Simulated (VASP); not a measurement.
## CSO: single point with r2SCAN+D3(BJ)

System: CSO.

```
O C S
1.0
     7.44826    0.00000    0.00000
     0.00000    7.57808    0.00000
     0.00000    0.00000    7.60944
O C S
8 8 8
Direct
  0.79255 0.95602 0.04833
  0.49399 0.50154 0.98097
  0.46301 0.91270 0.46003
  0.20174 0.32492 0.82354
  0.24520 0.47951 0.15537
  0.66679 0.03915 0.77655
  0.99916 0.62115 0.83038
  0.55723 0.20021 0.29873
  0.82964 0.99384 0.19829
  0.60599 0.58387 0.03987
  0.38237 0.87940 0.58861
  0.20358 0.28689 0.67394
  0.17306 0.56640 0.25581
  0.61641 0.18482 0.74971
  0.92748 0.50163 0.89254
  0.45880 0.13824 0.19346
  0.86690 0.00702 0.39416
  0.77564 0.64072 0.14673
  0.29226 0.85563 0.76045
  0.23320 0.25970 0.48109
  0.08721 0.67871 0.40046
  0.60233 0.36578 0.66256
  0.88660 0.30665 0.96751
  0.30607 0.10555 0.06077
```

```yaml
Program: VASP 6.6.1
Task: single point
Functional: r2SCAN
Dispersion: D3(BJ)
Potentials_or_basis: VASP PAW PBE potentials, release 64 (O, C, S)
Cutoff: 580 eV
k_mesh: 1 × 1 × 1
Occupations: fermi-dirac, width 0.02 eV
Spin: no spin polarisation
Dipole_correction: no
Further_INCAR_settings: ALGO = Normal; EDIFF = 1e-06; NBANDS = 82
```

```json
{
 "Pressure": "8.3 GPa",
 "Largest force": "4.088 eV/Å",
 "Dispersion energy per atom": "-0.064 eV"
}
```

Forces in eV/Å, atoms in the order of the input:
```
O    1.220  1.927  3.125
O   -2.505 -0.922 -2.086
O   -0.359 -0.785  0.182
O    0.589 -0.285 -1.211
O    0.335 -1.218 -1.547
O   -1.308  1.034  0.045
O   -0.027  1.480 -1.143
O   -0.448 -0.487 -1.330
C   -0.720 -0.998 -3.289
C    2.969  0.823  2.687
C    2.222  0.877 -3.187
C    0.198  1.090  2.472
C   -0.421  0.976  1.487
C    1.809 -2.006 -1.171
C    0.251 -3.718  1.512
C    0.152  1.574  0.680
S    0.301  0.734  0.922
S   -1.556 -0.116  0.828
S   -1.780 -0.960  2.867
S   -0.588 -0.811 -2.075
S   -0.210  0.195  0.610
S   -0.545  1.164 -0.684
S    0.033  1.407 -0.355
S    0.388 -0.976  0.659
```

Stress tensor (GPa, compression positive):
```
 8.54 -0.55 -1.48
-0.55  7.02  1.37
-1.48  1.37  9.35
```

Levels at points of the mesh, in eV from the Fermi level:
```tsv
k point	band 60	band 61	band 62	band 63	band 64	band 65	band 66	band 67	band 68	band 69
(0.00, 0.00, 0.00)	-1.55	-1.29	-1.11	-0.91	-0.49	2.86	3.02	3.12	3.23	3.40
```

Wall time 3.7 min on 1 thread of Intel Xeon 8481C, on a shared host, peak memory 0.53 GiB.

Caveat: the k points lie up to 0.84 Å⁻¹ apart, too coarse for converged energies, forces and pressures; the atoms stand as in a frame of molecular dynamics; the PAW data sets were made with another functional, which shifts forces and pressure a little.
